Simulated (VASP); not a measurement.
# SnS2 (P-3m1) in VASP: settings compared

SnS2 is run at these levels: PBE, r2SCAN; tasks: single point.

All numbers are computed with VASP 6.6.1; they aren't measurements. Logs are shortened: lines on timing, memory, paths and dates and some standing lists are left out, and cuts for length are marked.

## 1. The cell of the first run

The structure is trigonal, space group P-3m1 (No. 164). The conventional cell has a = 3.859 Å, b = 3.859 Å, c = 5.660 Å, α = 90.00°, β = 90.00°, γ = 120.00°. Within 3.5 Å of Sn (site symmetry -3m) lie 6 S at 2.63 Å. S (site symmetry 3m) has 3 Sn at 2.63 Å and 6 S at 3.57 to 3.64 Å within 3.7 Å.

## 2. Single point, PBE (epitaxial xy strain +5.4%)

The input, INCAR:

```
PREC = Accurate
ENCUT = 500
EDIFF = 1E-6
ISMEAR = -1
SIGMA = 0.02
LREAL = F
LASPH = T
NELM = 120
ALGO = Normal
ISIF = 2
LWAVE = F
LCHARG = F
GGA = PE
NBANDS = 20
GGA_COMPAT = F
```

The input, KPOINTS:

```
regular mesh
0
Gamma
  12 12 4
```

The input, POSCAR:

```
SnS2
1.0
    3.8591705169      0.0000000000      0.0000000000
   -1.9295852585      3.3421397051      0.0000000000
    0.0000000000      0.0000000000      5.6599613011
Sn S
1 2
Direct
    0.0000000000      0.0000000000      0.0000000000
    0.3333333333      0.6666666667      0.2461743785
    0.6666666667      0.3333333333      0.7538256215
```

Potentials or basis: VASP PAW PBE potentials, release 64 (Sn_d, S).

Launch:

```console
> cat potpaw_PBE.64/Sn_d/POTCAR potpaw_PBE.64/S/POTCAR > POTCAR
> mpirun -np 1 vasp_std > vasp.out
```

OUTCAR:

```text
PREC = Accurate
   ENCUT = 500
   EDIFF = 1E-6
   ISMEAR = -1
   LREAL = F
   LASPH = T
   NELM = 120
   ISIF = 2
   GGA = PE

 ion  position               nearest neighbor table
   1  0.000  0.000  0.000-   2 2.63   3 2.63   2 2.63   3 2.63   3 2.63   2 2.63
   2  0.333  0.667  0.246-   1 2.63   1 2.63   1 2.63
   3  0.667  0.333  0.754-   1 2.63   1 2.63   1 2.63

  LATTYP: Found a hexagonal cell.
 ALAT       =     3.8591705169
 C/A-ratio  =     1.4666263842

  Lattice vectors:

 A1 = (   3.8591705169,   0.0000000000,   0.0000000000)
 A2 = (  -1.9295852585,   3.3421397051,   0.0000000000)
 A3 = (   0.0000000000,   0.0000000000,   5.6599613011)

Analysis of symmetry for initial positions (statically):
=====================================================================
 Subroutine PRICEL returns:
 Original cell was already a primitive cell.

 Routine SETGRP: Setting up the symmetry group for a
 hexagonal supercell.

 Subroutine GETGRP returns: Found 12 space group operations
 (whereof 12 operations were pure point group operations)
 out of a pool of 24 trial point group operations.

The static configuration has the point symmetry D_3d.

Analysis of symmetry for dynamics (positions and initial velocities):
=====================================================================
 Subroutine PRICEL returns:
 Original cell was already a primitive cell.

 Routine SETGRP: Setting up the symmetry group for a
 hexagonal supercell.

 Subroutine GETGRP returns: Found 12 space group operations
 (whereof 12 operations were pure point group operations)
 out of a pool of 24 trial point group operations.

The dynamic configuration has the point symmetry D_3d.

 Subroutine INISYM returns: Found 12 space group operations
 (whereof 12 operations are pure point group operations),
 and found     1 'primitive' translations

----------------------------------------------------------------------------------------

                                     Primitive cell

  volume of cell :      73.0015

  direct lattice vectors                    reciprocal lattice vectors
     3.859170517  0.000000000  0.000000000     0.259123041  0.149604757  0.000000000
    -1.929585258  3.342139705  0.000000000     0.000000000  0.299209515  0.000000000
     0.000000000  0.000000000  5.659961301     0.000000000  0.000000000  0.176679653

  length of vectors
     3.859170517  3.859170517  5.659961301     0.299209515  0.299209515  0.176679653

  position of ions in fractional coordinates (direct lattice)
     0.000000000  0.000000000  0.000000000
     0.333333333  0.666666667  0.246174379
     0.666666667  0.333333333  0.753825621

  ion indices of the primitive-cell ions
   primitive index   ion index
                 1           1
                 2           2
                 3           3

----------------------------------------------------------------------------------------

 KPOINTS: regular mesh

Automatic generation of k-mesh.
 Grid dimensions read from file:
 generate k-points for:   12   12    4

 Generating k-lattice:

  Cartesian coordinates                     Fractional coordinates (reciprocal lattice)
     0.021593587  0.012467063  0.000000000     0.083333333 -0.000000000  0.000000000
     0.000000000  0.024934126  0.000000000     0.000000000  0.083333333  0.000000000
     0.000000000  0.000000000  0.044169913     0.000000000  0.000000000  0.250000000

  Length of vectors
     0.024934126  0.024934126  0.044169913

  Shift w.r.t. Gamma in fractional coordinates (k-lattice)
     0.000000000  0.000000000  0.000000000

 Subroutine IBZKPT returns following result:
 ===========================================

 Found     69 irreducible k-points:

 Following reciprocal coordinates:
            Coordinates               Weight
  0.000000  0.000000  0.000000      1.000000
  0.083333 -0.000000  0.000000      6.000000
  0.166667 -0.000000  0.000000      6.000000
  0.250000  0.000000  0.000000      6.000000
  0.333333  0.000000  0.000000      6.000000
  0.416667  0.000000  0.000000      6.000000
[... 16 lines left out ...]
  0.166667 -0.000000  0.250000      6.000000
  0.000000  0.166667  0.250000      6.000000
 [... further k-points ...]
   k-points           NKPTS =     69   k-points in BZ     NKDIM =     69   number of bands    NBANDS=     20
   number of dos      NEDOS =    301   number of ions     NIONS =      3
   total plane-waves  NPLWV =  32928
   dimension x,y,z NGX =    28 NGY =   28 NGZ =   42
   dimension x,y,z NGXF=    56 NGYF=   56 NGZF=   84
   ions per type =               1   2
   NGX,Y,Z   is equivalent  to a cutoff of  12.06, 12.06, 12.34 a.u.
   NGXF,Y,Z  is equivalent  to a cutoff of  24.12, 24.12, 24.67 a.u.
 SYSTEM =  unknown system
   PREC   = accura    normal or accurate (medium, high low for compatibility)
   ISTART =      0    job   : 0-new  1-cont  2-samecut
   ICHARG =      2    charge: 1-file 2-atom 10-const
   ISPIN  =      1    spin polarized calculation?
   LNONCOLLINEAR =      F non collinear calculations
   LSORBIT =      F    spin-orbit coupling
   LASPH  =      T    aspherical Exc in radial PAW
   ENCUT  =  500.0 eV  36.75 Ry    6.06 a.u.   7.04  7.04 10.32*2*pi/ulx,y,z
   NELM   =    120;   NELMIN=  2; NELMDL= -5     # of ELM steps
   EDIFF  = 0.1E-05   stopping-criterion for ELM
   LREAL  =      F    real-space projection
   EDIFFG = 0.1E-04   stopping-criterion for IOM
   NSW    =      0    number of steps for IOM
   IBRION =     -1    ionic relax: 0-MD 1-quasi-New 2-CG
   NFREE  =      0    steps in history (QN), initial steepest desc. (CG)
   ISIF   =      2    stress and relaxation
   ISYM   =      2    0-nonsym 1-usesym 2-fastsym
   POTIM  = 0.5000    time-step for ionic-motion
   TEBEG  =    0.0;   TEEND  =   0.0 temperature during run
   PSTRESS=    0.0 pullay stress
   NELECT =      26.0000    total number of electrons
   NUPDOWN=      -1.0000    fix difference up-down
   EMIN   =  10.00;   EMAX   =-10.00  energy-range for DOS
   EFERMI =   0.00;   METHOD = LEGACY
   ISMEAR =    -1;   SIGMA  =   0.02  broadening in eV -4-tet -1-fermi 0-gaus
   EFERMI_NEDOS =   21; number of points for ismear=-14 and -15
   IALGO  =     38    algorithm
   IMIX   =      4    mixing-type and parameters
     AMIX     =   0.40;   BMIX     =  1.00
     AMIX_MAG =   1.60;   BMIX_MAG =  1.00
  volume/ion in A,a.u.               =      24.33       164.21
  Fermi-wavevector in a.u.,A,eV,Ry     =   1.160438  2.192910 18.321827  1.346616
  Thomas-Fermi vector in A             =   2.297020
   LORBIT       =      0    0 simple, 1 ext, 2 COOP (PROOUT), +10 PAW based schemes
   GGA     = PE    functional components
   LHFCALC =     F    Hartree Fock is set to
   AEXX    =    0.0000 exact exchange contribution
   IVDW    =     0    specifies the selected vdW correction
   LEPSILON=     F    determine dielectric tensor
   LRPA    =     F    only Hartree local field effects (RPA)
 non-spin polarized calculation
  energy-cutoff  :      500.00
  volume of cell :       73.00
 maximum number of plane-waves:      1878
   NGX = 15   NGY = 15   NGZ = 21

 number of electron      26.0000019 magnetization

 Free energy of the ion-electron system (eV)
  ---------------------------------------------------
  ext. energy  EPLUGINS =         0.00000000
  ---------------------------------------------------
  free energy    TOTEN  =       -13.07539557 eV

  energy without entropy =      -13.07539557  energy(sigma->0) =      -13.07539557

 E-fermi :   4.7081     XC(G=0):  -9.2916

 val. band max:        4.4051666716   @ k =   0.0000   0.0000   0.0000
 cond. band min:       4.9955659607   @ k =   0.0000   0.0000   0.0000
 fundamental gap:      0.5903992891
 Fermi energy:         4.7081050717

 k-point     1 :       0.0000    0.0000    0.0000
  band No.  band energies     occupation
      1     -16.9990      2.00000
      2     -16.9990      2.00000
      3     -16.9943      2.00000
      4     -16.9587      2.00000
      5     -16.9587      2.00000
      6      -9.3292      2.00000
[... 12 lines left out ...]
     19      13.1863      0.00000
     20      13.3288      0.00000

 k-point     2 :       0.0833   -0.0000    0.0000
  band No.  band energies     occupation
      1     -17.0026      2.00000
      2     -16.9978      2.00000
      3     -16.9923      2.00000
      4     -16.9594      2.00000
      5     -16.9572      2.00000
      6      -9.2638      2.00000
[... 12 lines left out ...]
     19      13.2524      0.00000
     20      13.6218      0.00000

 k-point     3 :       0.1667   -0.0000    0.0000
  band No.  band energies     occupation
      1     -17.0127      2.00000
      2     -16.9954      2.00000
      3     -16.9872      2.00000
      4     -16.9606      2.00000
      5     -16.9523      2.00000
      6      -9.0715      2.00000
[... 12 lines left out ...]
     19      12.8281      0.00000
     20      13.3659      0.00000

 k-point     4 :       0.2500    0.0000    0.0000
  band No.  band energies     occupation
      1     -17.0266      2.00000
      2     -16.9937      2.00000
      3     -16.9821      2.00000
      4     -16.9604      2.00000
      5     -16.9439      2.00000
      6      -8.7654      2.00000
[... 12 lines left out ...]
     19      12.3209      0.00000
     20      13.6220      0.00000

 k-point     5 :       0.3333    0.0000    0.0000
  band No.  band energies     occupation
      1     -17.0405      2.00000
      2     -16.9933      2.00000
      3     -16.9804      2.00000
      4     -16.9568      2.00000
      5     -16.9342      2.00000
      6      -8.3763      2.00000
[... 12 lines left out ...]
     19      12.5792      0.00000
     20      14.3335      0.00000
[... 353 lines left out ...]
      6      -9.1727      2.00000
[... 12 lines left out ...]
     19      13.0351      0.00000
     20      13.4862      0.00000

 k-point    22 :       0.0000    0.0833    0.2500
  band No.  band energies     occupation
      1     -17.0026      2.00000
      2     -16.9978      2.00000
      3     -16.9922      2.00000
      4     -16.9594      2.00000
      5     -16.9573      2.00000
      6      -9.1726      2.00000
[... 12 lines left out ...]
     19      12.7567      0.00000
     20      13.4494      0.00000

 k-point    23 :       0.1667   -0.0000    0.2500
  band No.  band energies     occupation
      1     -17.0128      2.00000
      2     -16.9954      2.00000
      3     -16.9870      2.00000
      4     -16.9606      2.00000
      5     -16.9523      2.00000
      6      -8.9826      2.00000
[... 12 lines left out ...]
     19      13.1190      0.00000
     20      13.5262      0.00000

 k-point    24 :       0.0000    0.1667    0.2500
  band No.  band energies     occupation
      1     -17.0128      2.00000
      2     -16.9954      2.00000
      3     -16.9871      2.00000
      4     -16.9606      2.00000
      5     -16.9523      2.00000
      6      -8.9822      2.00000
[... 12 lines left out ...]
     19      12.9228      0.00000
     20      12.9515      0.00000

 [... further k-points ...]

------------------------ aborting loop because EDIFF is reached ----------------------------------------

  FORCE on cell =-STRESS in cart. coord.  units (eV):
  Direction    XX          YY          ZZ          XY          YZ          ZX
  --------------------------------------------------------------------------------------
  -------------------------------------------------------------------------------------
  Total       -1.7205222     -1.7205222      1.1368488      0.0000000      0.0000000      0.0000000
  in kB      -37.7605961    -37.7605961     24.9506154      0.0000000      0.0000000      0.0000000
  external PRESSURE =     -16.8568589 kB  Pullay stress =       0.0000000 kB

 VOLUME and BASIS-vectors are now :
 -----------------------------------------------------------------------------
  energy-cutoff  :      500.00
  volume of cell :       73.00
      direct lattice vectors                 reciprocal lattice vectors
     3.859170517  0.000000000  0.000000000     0.259123041  0.149604757  0.000000000
    -1.929585258  3.342139705  0.000000000     0.000000000  0.299209515  0.000000000
     0.000000000  0.000000000  5.659961301     0.000000000  0.000000000  0.176679653

 POSITION                                       TOTAL-FORCE (eV/Angst)
 -----------------------------------------------------------------------------------
      0.00000      0.00000      0.00000         0.000000      0.000000      0.000000
     -0.00000      2.22809      1.39334         0.000000     -0.000000      0.172708
      1.92959      1.11405      4.26662        -0.000000      0.000000     -0.172708
 -----------------------------------------------------------------------------------
    total drift:                               -0.000000      0.000000      0.000000

  FREE ENERGIE OF THE ION-ELECTRON SYSTEM (eV)
  ---------------------------------------------------
  free  energy   TOTEN  =       -13.0753955685 eV

  energy  without entropy=      -13.0753955672  energy(sigma->0) =      -13.07539557
```

Run time: 2.4 min. Hardware: 1 thread of Intel Xeon 8259CL, shared host; peak memory 0.19 GiB.

What came out:

| Item | Value |
| --- | --- |
| Free energy | -13.0754 eV |
| Pressure | -1.7 GPa |
| Largest force | 0.173 eV/Å |
| Band gap on the k mesh | 0.59 eV |

Forces in eV/Å, atoms in the order of the input:
```
Sn   0.000  0.000  0.000
S    0.000  0.000  0.173
S    0.000  0.000 -0.173
```

Levels at points of the mesh, in eV from the valence-band top:
```csv
k point,band 10,band 11,band 12,band 13,band 14,band 15,band 16,band 17
"(0.00, 0.00, 0.00)",-1.39,-1.17,-1.17,0.00,0.59,2.60,4.48,4.48
"(0.50, 0.00, 0.00)",-3.17,-2.73,-1.18,-0.77,1.03,3.88,5.55,5.78
"(0.00, 0.00, 0.50)",-1.49,-1.49,-1.01,-1.01,1.74,2.68,4.15,4.15
"(0.50, 0.00, 0.50)",-2.98,-1.81,-1.19,-1.08,1.11,4.18,5.67,6.40
```

Caveat: the cell differs from its parent crystal (epitaxial xy strain +5.4%); the stress differs along the axes, from -4 to 2 GPa; semilocal functionals underestimate gaps, and a narrow one can read as zero; spin-orbit coupling is left out, which moves the levels of the heavy elements; this functional lacks dispersion, which binds layers or chains, so the pressure and a relaxed spacing across them are unreliable. A k mesh can miss the band edges.

## 3. Single point, r2SCAN (epitaxial xy strain +5.4%)

POSCAR is that of step 2.

The input, INCAR.step1:

```
PREC = Accurate
ENCUT = 550
ISMEAR = 0
SIGMA = 0.01
LREAL = F
LASPH = T
NELM = 120
NBANDS = 20
GGA = PE
ALGO = Normal
EDIFF = 1E-5
LWAVE = T
LCHARG = F
GGA_COMPAT = F
```

The input, INCAR.step2:

```
PREC = Accurate
ENCUT = 550
EDIFF = 1E-6
ISMEAR = 0
SIGMA = 0.01
LREAL = F
LASPH = T
NELM = 120
ALGO = Normal
ISIF = 2
LWAVE = F
LCHARG = F
METAGGA = R2SCAN
LMIXTAU = T
NBANDS = 20
ISTART = 1
GGA_COMPAT = F
```

The input, KPOINTS:

```
Automatic mesh
0
Gamma
  12 12 4
```

Potentials or basis: VASP PAW PBE potentials, release 64 (Sn_d, S).

Launch:

```console
> cat potpaw_PBE.64/Sn_d/POTCAR potpaw_PBE.64/S/POTCAR > POTCAR
> cp INCAR.step1 INCAR
> mpirun -np 1 vasp_std > vasp.out
> cp INCAR.step2 INCAR
> mpirun -np 1 vasp_std > vasp.out
```

OUTCAR:

```text
PREC = Accurate
   ENCUT = 550
   EDIFF = 1E-6
   ISMEAR = 0
   LREAL = F
   LASPH = T
   NELM = 120
   ISIF = 2
   METAGGA = R2SCAN
   ISTART = 1

 ion  position               nearest neighbor table
   1  0.000  0.000  0.000-   2 2.63   3 2.63   2 2.63   3 2.63   3 2.63   2 2.63
   2  0.333  0.667  0.246-   1 2.63   1 2.63   1 2.63
   3  0.667  0.333  0.754-   1 2.63   1 2.63   1 2.63

  LATTYP: Found a hexagonal cell.
 ALAT       =     3.8591705169
 C/A-ratio  =     1.4666263842

  Lattice vectors:

 A1 = (   3.8591705169,   0.0000000000,   0.0000000000)
 A2 = (  -1.9295852585,   3.3421397051,   0.0000000000)
 A3 = (   0.0000000000,   0.0000000000,   5.6599613011)

Analysis of symmetry for initial positions (statically):
=====================================================================
 Subroutine PRICEL returns:
 Original cell was already a primitive cell.

 Routine SETGRP: Setting up the symmetry group for a
 hexagonal supercell.

 Subroutine GETGRP returns: Found 12 space group operations
 (whereof 12 operations were pure point group operations)
 out of a pool of 24 trial point group operations.
[... 162 lines left out ...]
  free energy    TOTEN  =       -42.06371160 eV

  energy without entropy =      -42.06371160  energy(sigma->0) =      -42.06371160

 E-fermi :   4.2862     XC(G=0):  -9.8840

 val. band max:        4.1705816115   @ k =   0.0000   0.0000   0.0000
 cond. band min:       5.1099743883   @ k =   0.0000   0.0000   0.0000
 fundamental gap:      0.9393927768
 Fermi energy:         4.2862116944

 k-point     1 :       0.0000    0.0000    0.0000
  band No.  band energies     occupation
      1     -17.9228      2.00000
      2     -17.9228      2.00000
      3     -17.8939      2.00000
      4     -17.8593      2.00000
      5     -17.8593      2.00000
      6     -10.1384      2.00000
[... 541 lines left out ...]
     19      13.2151      0.00000
     20      13.2666      0.00000

 [... further k-points ...]

------------------------ aborting loop because EDIFF is reached ----------------------------------------

  FORCE on cell =-STRESS in cart. coord.  units (eV):
  Direction    XX          YY          ZZ          XY          YZ          ZX
  --------------------------------------------------------------------------------------
  -------------------------------------------------------------------------------------
  Total       -2.8555574     -2.8555574      0.3515700      0.0000000      0.0000000      0.0000000
  in kB      -62.6714065    -62.6714065      7.7159663      0.0000000      0.0000000      0.0000000
  external PRESSURE =     -39.2089489 kB  Pullay stress =       0.0000000 kB

 VOLUME and BASIS-vectors are now :
 -----------------------------------------------------------------------------
  energy-cutoff  :      550.00
  volume of cell :       73.00
      direct lattice vectors                 reciprocal lattice vectors
     3.859170517  0.000000000  0.000000000     0.259123041  0.149604757  0.000000000
    -1.929585258  3.342139705  0.000000000     0.000000000  0.299209515  0.000000000
     0.000000000  0.000000000  5.659961301     0.000000000  0.000000000  0.176679653

 POSITION                                       TOTAL-FORCE (eV/Angst)
 -----------------------------------------------------------------------------------
      0.00000      0.00000      0.00000        -0.000000      0.000000      0.000000
     -0.00000      2.22809      1.39334         0.000000     -0.000000     -0.033859
      1.92959      1.11405      4.26662        -0.000000      0.000000      0.033859
 -----------------------------------------------------------------------------------
    total drift:                                0.000000     -0.000000      0.000000

  FREE ENERGIE OF THE ION-ELECTRON SYSTEM (eV)
  ---------------------------------------------------
  free  energy   TOTEN  =       -42.0637115978 eV

  energy  without entropy=      -42.0637115978  energy(sigma->0) =      -42.06371160
```

OUTCAR.step1:

```text
PREC = Accurate
   ENCUT = 550
   ISMEAR = 0
   LREAL = F
[... 779 lines left out ...]
      0.00000      0.00000      0.00000        -0.000000      0.000000      0.000000
     -0.00000      2.22809      1.39334         0.000000     -0.000000      0.171918
      1.92959      1.11405      4.26662         0.000000      0.000000     -0.171918
 -----------------------------------------------------------------------------------
    total drift:                                0.000000     -0.000000      0.000000

  FREE ENERGIE OF THE ION-ELECTRON SYSTEM (eV)
  ---------------------------------------------------
  free  energy   TOTEN  =       -13.0753629567 eV

  energy  without entropy=      -13.0753629567  energy(sigma->0) =      -13.07536296
```

Run time: 14 min. Hardware: 1 thread of Intel Xeon 8259CL, shared host; peak memory 0.24 GiB.

What came out:

- Free energy: -42.0637 eV
- Pressure: -3.9 GPa
- Largest force: 0.034 eV/Å
- Band gap on the k mesh: 0.94 eV

Forces in eV/Å, atoms in the order of the input:
```
Sn   0.000  0.000  0.000
S    0.000  0.000 -0.034
S    0.000  0.000  0.034
```

Caveat: the cell differs from its parent crystal (epitaxial xy strain +5.4%); the stress differs along the axes, from -6 to 1 GPa; the PAW data sets were made with another functional, which shifts forces and pressure a little; spin-orbit coupling is left out, which moves the levels of the heavy elements. A k mesh can miss the band edges.
